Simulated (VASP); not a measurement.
# Si8AsO16 (a cell with a defect) in VASP: single point with PBEsol

Aim: the single point of Si8AsO16 (a cell with a defect) with PBEsol.

Program: VASP 6.6.1. These are calculated values, not measurements. Logs are shortened: lines on timing, memory, paths and dates and some standing lists are left out, and cuts for length are marked.

**1. The cell of the first run**

The cell holds a defect, 25 atoms: a = 7.000 Å, b = 7.000 Å, c = 6.876 Å, α = 90.00°, β = 90.00°, γ = 90.00°.

**2. Single point, PBEsol, collinear spin**

Contents of INCAR:

```
SYSTEM = Si8AsO16
PREC     = Accurate       ! precision mode
ENCUT    = 520            ! plane-wave cutoff, eV
EDIFF    = 1E-6           ! SCF threshold, eV
ISMEAR   = -1             ! smearing method
SIGMA    = 0.02           ! smearing width, eV
LREAL    = .False.        ! projectors in reciprocal space
LASPH    = .True.         ! aspherical terms in the spheres
NELM     = 200            ! most SCF steps
ALGO     = Normal         ! electronic algorithm
ISIF     = 2              ! what is computed and relaxed
LWAVE    = .False.        ! write WAVECAR
LCHARG   = .False.        ! write CHGCAR
ISPIN    = 2              ! spin polarisation
MAGMOM   = 0 0 0 0 0 0 0 0 0 0 0 0 0 0 0 0 0 0 0 0 0 0 0 0 1.58 ! initial moments
LORBIT   = 11             ! projections on sites
GGA      = PS             ! functional
NBANDS   = 88             ! bands
GGA_COMPAT= .False.
```

Contents of KPOINTS:

```
Automatic mesh
0
Gamma
  1 1 1
  0 0 0
```

Contents of POSCAR:

```
Si8AsO16
1.0
   -4.9501000000     -4.9501000000      0.0000000000
    4.9501000000     -4.9501000000      0.0000000000
    0.0000000000      0.0000000000      6.8760000000
Si O As
8 16 1
Direct
    0.2112808832      0.4944262742     -0.0405786795
   -0.0002634290      0.2508615988      0.2498763816
    0.7889360821      0.4940990081      0.5412351658
    0.0002600958      0.8317612775      0.7503547120
    0.7096126341      0.0085156866      0.0392699244
    0.4999742429      0.6715523929      0.2502974113
    0.2899240419      0.0087404295      0.4605843514
    0.4998315186      0.2518175390      0.7499661140
    0.3681270075      0.5277579241      0.1274059046
    0.9663617907      0.3733501343      0.4490878418
    0.6914372437      0.3770488475      0.7179794939
    0.1486441688      0.6970642007      0.8661182373
    0.8524070221      0.6961675522      0.6350702443
    0.6318835983      0.5282456920      0.3736505236
    0.0334506374      0.3737964890      0.0509892379
    0.3086397245      0.3775486354      0.7824825480
    0.8030722612      0.1294303145      0.2182603258
    0.3822077332      0.8059793742      0.3981893543
    0.1240337569      0.9762096725      0.6195715532
    0.5336066948      0.1250999980      0.9436684119
    0.4657045312      0.1260216965      0.5557180047
    0.1961701784      0.1290121412      0.2813084642
    0.6176449971      0.8056963496      0.1020282141
    0.8758773560      0.9760692713      0.8806849913
   -0.0002811054      0.7504974647      0.2502968296
```

Potentials or basis: VASP PAW PBE potentials, release 64 (Si, O, As).

Started as:

```sh
cat potpaw_PBE.64/Si/POTCAR potpaw_PBE.64/O/POTCAR potpaw_PBE.64/As/POTCAR > POTCAR
mpirun -np 1 vasp_gam > vasp.out
```

OUTCAR:

```text
SYSTEM = Si8AsO16
   PREC = Accurate
   ENCUT = 520
   EDIFF = 1E-6
   ISMEAR = -1
   LREAL = .False.
   LASPH = .True.
   NELM = 200
   ISIF = 2
   ISPIN = 2
   LORBIT = 11
   GGA = PS

 ion  position               nearest neighbor table
   1  0.211  0.494  0.959-   9 1.61  16 1.62  12 1.62  15 1.63   8 3.01   2 3.01   6 3.10   4 3.13

   2  1.000  0.251  0.250-  22 1.63  17 1.63  10 1.63  15 1.63   1 3.01   3 3.02   7 3.02   5 3.02

   3  0.789  0.494  0.541-  14 1.61  11 1.62  13 1.62  10 1.63   8 3.01   2 3.02   6 3.10   4 3.14
[... 12 lines left out ...]
  10  0.966  0.373  0.449-   3 1.63   2 1.63
  11  0.691  0.377  0.718-   3 1.62   8 1.62
  12  0.149  0.697  0.866-   4 1.61   1 1.62
  13  0.852  0.696  0.635-   4 1.61   3 1.62
  14  0.632  0.528  0.374-   6 1.61   3 1.61
[... 8 lines left out ...]
  23  0.618  0.806  0.102-   6 1.61   5 1.62
  24  0.876  0.976  0.881-   4 1.61   5 1.61
  25  1.000  0.750  0.250-

  LATTYP: Found a simple tetragonal cell.
 ALAT       =     7.0004985551
 C/A-ratio  =     0.9822157588

  Lattice vectors:

 A1 = (  -4.9501000000,  -4.9501000000,   0.0000000000)
 A2 = (   4.9501000000,  -4.9501000000,   0.0000000000)
 A3 = (   0.0000000000,   0.0000000000,   6.8760000000)

Analysis of symmetry for initial positions (statically):
=====================================================================
 Subroutine PRICEL returns:
 Original cell was already a primitive cell.

 Routine SETGRP: Setting up the symmetry group for a
 simple tetragonal supercell.

 Subroutine GETGRP returns: Found  1 space group operations
 (whereof  1 operations were pure point group operations)
 out of a pool of 16 trial point group operations.

The static configuration has the point symmetry C_1 .

Analysis of symmetry for dynamics (positions and initial velocities):
=====================================================================
 Subroutine PRICEL returns:
 Original cell was already a primitive cell.

 Routine SETGRP: Setting up the symmetry group for a
 simple tetragonal supercell.

 Subroutine GETGRP returns: Found  1 space group operations
 (whereof  1 operations were pure point group operations)
 out of a pool of 16 trial point group operations.

The dynamic configuration has the point symmetry C_1 .

Analysis of structural, dynamic, and magnetic symmetry:
=====================================================================
 Subroutine PRICEL returns:
 Original cell was already a primitive cell.

 Routine SETGRP: Setting up the symmetry group for a
 simple tetragonal supercell.

 Subroutine GETGRP returns: Found  1 space group operations
 (whereof  1 operations were pure point group operations)
 out of a pool of 16 trial point group operations.

The overall configuration has the point symmetry C_1 .

 Subroutine INISYM returns: Found  1 space group operations
 (whereof  1 operations are pure point group operations),
 and found     1 'primitive' translations

----------------------------------------------------------------------------------------

                                     Primitive cell

  volume of cell :     336.9720

  direct lattice vectors                    reciprocal lattice vectors
    -4.950100000 -4.950100000  0.000000000    -0.101008060 -0.101008060  0.000000000
     4.950100000 -4.950100000  0.000000000     0.101008060 -0.101008060  0.000000000
     0.000000000  0.000000000  6.876000000     0.000000000  0.000000000  0.145433392

  length of vectors
     7.000498555  7.000498555  6.876000000     0.142846969  0.142846969  0.145433392

  position of ions in fractional coordinates (direct lattice)
     0.211280883  0.494426274  0.959421320
     0.999736571  0.250861599  0.249876382
     0.788936082  0.494099008  0.541235166
     0.000260096  0.831761278  0.750354712
     0.709612634  0.008515687  0.039269924
     0.499974243  0.671552393  0.250297411
[... 17 lines left out ...]
     0.875877356  0.976069271  0.880684991
     0.999718895  0.750497465  0.250296830

  ion indices of the primitive-cell ions
   primitive index   ion index
[... 55 lines left out ...]
   k-points           NKPTS =      1   k-points in BZ     NKDIM =      1   number of bands    NBANDS=     88
   number of dos      NEDOS =    301   number of ions     NIONS =     25
   total plane-waves  NPLWV = 157464
   dimension x,y,z NGX =    54 NGY =   54 NGZ =   54
   dimension x,y,z NGXF=   108 NGYF=  108 NGZF=  108
   ions per type =               8  16   1
   NGX,Y,Z   is equivalent  to a cutoff of  12.82, 12.82, 13.06 a.u.
   NGXF,Y,Z  is equivalent  to a cutoff of  25.65, 25.65, 26.11 a.u.
 SYSTEM =  Si8AsO16
   PREC   = accura    normal or accurate (medium, high low for compatibility)
   ISTART =      0    job   : 0-new  1-cont  2-samecut
   ICHARG =      2    charge: 1-file 2-atom 10-const
   ISPIN  =      2    spin polarized calculation?
   LNONCOLLINEAR =      F non collinear calculations
   LSORBIT =      F    spin-orbit coupling
   LASPH  =      T    aspherical Exc in radial PAW
   ENCUT  =  520.0 eV  38.22 Ry    6.18 a.u.  13.02 13.02 12.78*2*pi/ulx,y,z
   NELM   =    200;   NELMIN=  2; NELMDL= -5     # of ELM steps
   EDIFF  = 0.1E-05   stopping-criterion for ELM
   LREAL  =      F    real-space projection
   EDIFFG = 0.1E-04   stopping-criterion for IOM
   NSW    =      0    number of steps for IOM
   IBRION =     -1    ionic relax: 0-MD 1-quasi-New 2-CG
   NFREE  =      0    steps in history (QN), initial steepest desc. (CG)
   ISIF   =      2    stress and relaxation
   ISYM   =      2    0-nonsym 1-usesym 2-fastsym
   POTIM  = 0.5000    time-step for ionic-motion
   TEBEG  =    0.0;   TEEND  =   0.0 temperature during run
   PSTRESS=    0.0 pullay stress
   NELECT =     133.0000    total number of electrons
   NUPDOWN=      -1.0000    fix difference up-down
   EMIN   =  10.00;   EMAX   =-10.00  energy-range for DOS
   EFERMI =   0.00;   METHOD = LEGACY
   ISMEAR =    -1;   SIGMA  =   0.02  broadening in eV -4-tet -1-fermi 0-gaus
   EFERMI_NEDOS =   21; number of points for ismear=-14 and -15
   IALGO  =     38    algorithm
   IMIX   =      4    mixing-type and parameters
     AMIX     =   0.40;   BMIX     =  1.00
     AMIX_MAG =   1.60;   BMIX_MAG =  1.00
  volume/ion in A,a.u.               =      13.48        90.96
  Fermi-wavevector in a.u.,A,eV,Ry     =   1.200865  2.269305 19.620638  1.442076
  Thomas-Fermi vector in A             =   2.336689
   LORBIT       =     11    0 simple, 1 ext, 2 COOP (PROOUT), +10 PAW based schemes
   GGA     = PS    functional components
   LHFCALC =     F    Hartree Fock is set to
   AEXX    =    0.0000 exact exchange contribution
   IVDW    =     0    specifies the selected vdW correction
   LEPSILON=     F    determine dielectric tensor
   LRPA    =     F    only Hartree local field effects (RPA)
 spin polarized calculation
  energy-cutoff  :      520.00
  volume of cell :      336.97
 maximum number of plane-waves:      4537
 NGX is ok and might be reduce to    54

 number of electron     132.9999987 magnetization       3.0001422

 Free energy of the ion-electron system (eV)
  ---------------------------------------------------
  ext. energy  EPLUGINS =         0.00000000
  ---------------------------------------------------
  free energy    TOTEN  =      -197.13579675 eV

  energy without entropy =     -197.13579675  energy(sigma->0) =     -197.13579675

 E-fermi :   4.1329     XC(G=0):  -9.1608

 val. band max:        3.6219140682   @ k =   0.0000   0.0000   0.0000
 cond. band min:       5.2779856560   @ k =   0.0000   0.0000   0.0000
 fundamental gap:      1.6560715877
 Fermi energy:         4.1328909136

 spin component 1

 k-point     1 :       0.0000    0.0000    0.0000
  band No.  band energies     occupation
      1     -18.6664      1.00000
      2     -17.7777      1.00000
      3     -17.7035      1.00000
      4     -17.6992      1.00000
      5     -17.6953      1.00000
      6     -17.6806      1.00000
[... 70 lines left out ...]
     77      10.1333      0.00000
     78      10.1651      0.00000
 Fermi energy:         4.1328909136

 spin component 2

 k-point     1 :       0.0000    0.0000    0.0000
  band No.  band energies     occupation
      1     -18.6264      1.00000
      2     -17.7297      1.00000
      3     -17.6644      1.00000
      4     -17.6596      1.00000
      5     -17.6469      1.00000
      6     -17.6415      1.00000
[... 70 lines left out ...]
     77      10.2286      0.00000
     78      10.2690      0.00000
 [bands above 78 left out]

------------------------ aborting loop because EDIFF is reached ----------------------------------------

  FORCE on cell =-STRESS in cart. coord.  units (eV):
  Direction    XX          YY          ZZ          XY          YZ          ZX
  --------------------------------------------------------------------------------------
  -------------------------------------------------------------------------------------
  Total        9.1931008      9.1876175     11.0922667     -0.0827981     -0.0011932      0.0325919
  in kB       43.7097976     43.6837266     52.7396297     -0.3936742     -0.0056731      0.1549624
  external PRESSURE =      46.7110513 kB  Pullay stress =       0.0000000 kB

 VOLUME and BASIS-vectors are now :
 -----------------------------------------------------------------------------
  energy-cutoff  :      520.00
  volume of cell :      336.97
      direct lattice vectors                 reciprocal lattice vectors
    -4.950100000 -4.950100000  0.000000000    -0.101008060 -0.101008060  0.000000000
     4.950100000 -4.950100000  0.000000000     0.101008060 -0.101008060  0.000000000
     0.000000000  0.000000000  6.876000000     0.000000000  0.000000000  0.145433392

 POSITION                                       TOTAL-FORCE (eV/Angst)
 -----------------------------------------------------------------------------------
      1.40160     -3.49332      6.59698         0.006303      0.010828      0.001977
     -3.70701     -6.19059      1.71815         0.010510     -0.010291      0.000052
     -1.45947     -6.35115      3.72153        -0.010855     -0.007305     -0.002176
      4.11601     -4.11859      5.15944         0.034080     -0.034993     -0.001215
     -3.47050     -3.55481      0.27002        -0.001060     -0.008073      0.008084
      0.84933     -5.79917      1.72105        -0.035713      0.036245      0.000340
[... 17 lines left out ...]
      0.49596     -9.16732      6.05559        -0.022276      0.010529      0.008423
     -1.23367     -8.66375      1.72104         0.008165     -0.009045      0.000886
 -----------------------------------------------------------------------------------
    total drift:                               -0.000420      0.000986      0.000471

  FREE ENERGIE OF THE ION-ELECTRON SYSTEM (eV)
  ---------------------------------------------------
  free  energy   TOTEN  =      -197.1357967496 eV

  energy  without entropy=     -197.1357967496  energy(sigma->0) =     -197.13579675

 total charge

# of ion       s       p       d       tot
------------------------------------------
    1        0.649   1.005   0.000   1.654
    2        0.646   0.981   0.000   1.627
    3        0.649   1.005   0.000   1.654
    4        0.647   1.017   0.000   1.664
    5        0.649   1.004   0.000   1.654
    6        0.648   1.019   0.000   1.666
[... 17 lines left out ...]
   24        1.547   3.697   0.000   5.244
   25        1.330   1.342   0.012   2.683
--------------------------------------------------
tot         31.275  68.302   0.012  99.589

 magnetization (x)

# of ion       s       p       d       tot
------------------------------------------
    1       -0.001  -0.001   0.000  -0.002
    2       -0.001   0.001   0.000   0.001
    3       -0.001  -0.001   0.000  -0.002
    4       -0.000   0.002   0.000   0.001
    5       -0.001  -0.001   0.000  -0.002
    6       -0.000   0.002   0.000   0.002
[... 17 lines left out ...]
   24        0.001   0.020   0.000   0.021
   25        0.016   1.227   0.002   1.245
--------------------------------------------------
tot          0.034   1.577   0.002   1.613
```

Run time: 3 min. Hardware: 1 thread of Intel Xeon 8481C, shared host; peak memory 0.48 GiB.

What came out:

| Quantity | Value |
| --- | --- |
| Free energy | -197.1358 eV |
| Pressure | 4.7 GPa |
| Largest force | 0.051 eV/Å |
| Net moment | 3.00 μB per cell |
| Site moments | Si -0.00, +0.00 (each value once); O +0.02, +0.03, +0.00, +0.04 (each value once); As +1.25 μB |
| Valence electrons inside the program's atomic spheres | Si 1.65, 1.63, 1.66, 1.67 (each value once); O 5.25, 5.21, 5.23, 5.24 (each value once); As 2.68 |

Forces in eV/Å, atoms in the order of the input:
```
Si   0.006  0.011  0.002
Si   0.011 -0.010  0.000
Si  -0.011 -0.007 -0.002
Si   0.034 -0.035 -0.001
Si  -0.001 -0.008  0.008
Si  -0.036  0.036  0.000
Si   0.008  0.001 -0.008
Si   0.001 -0.001  0.000
O    0.012 -0.014  0.004
O    0.007  0.001  0.015
O   -0.025 -0.011  0.021
O   -0.021  0.005  0.007
O   -0.004  0.023 -0.006
O    0.015 -0.012 -0.005
O   -0.001 -0.008 -0.015
O    0.012  0.025 -0.020
O    0.015  0.034 -0.003
O    0.020 -0.008  0.000
O   -0.011  0.022 -0.009
O    0.010  0.000  0.023
O    0.000 -0.010 -0.023
O   -0.034 -0.014  0.004
O    0.008 -0.020  0.000
O   -0.022  0.011  0.008
As   0.008 -0.009  0.001
```

Stress tensor (GPa, compression positive):
```
 4.37 -0.04  0.02
-0.04  4.37  0.00
 0.02  0.00  5.27
```

Levels at points of the mesh, in eV from the Fermi level:
Spin up:
```
           k point  band 66  band 67  band 68  band 69  band 70  band 71
(0.00, 0.00, 0.00)    -0.65    -0.57    -0.51     2.60     4.86     4.93
```
Spin down:
```tsv
k point	band 63	band 64	band 65	band 66	band 67	band 68
(0.00, 0.00, 0.00)	-3.59	-3.56	-3.54	1.15	1.23	1.28
```

Caveat: the k points lie up to 0.91 Å⁻¹ apart, too coarse for converged energies, forces and pressures; the PAW data sets were made with another functional, which shifts forces and pressure a little.
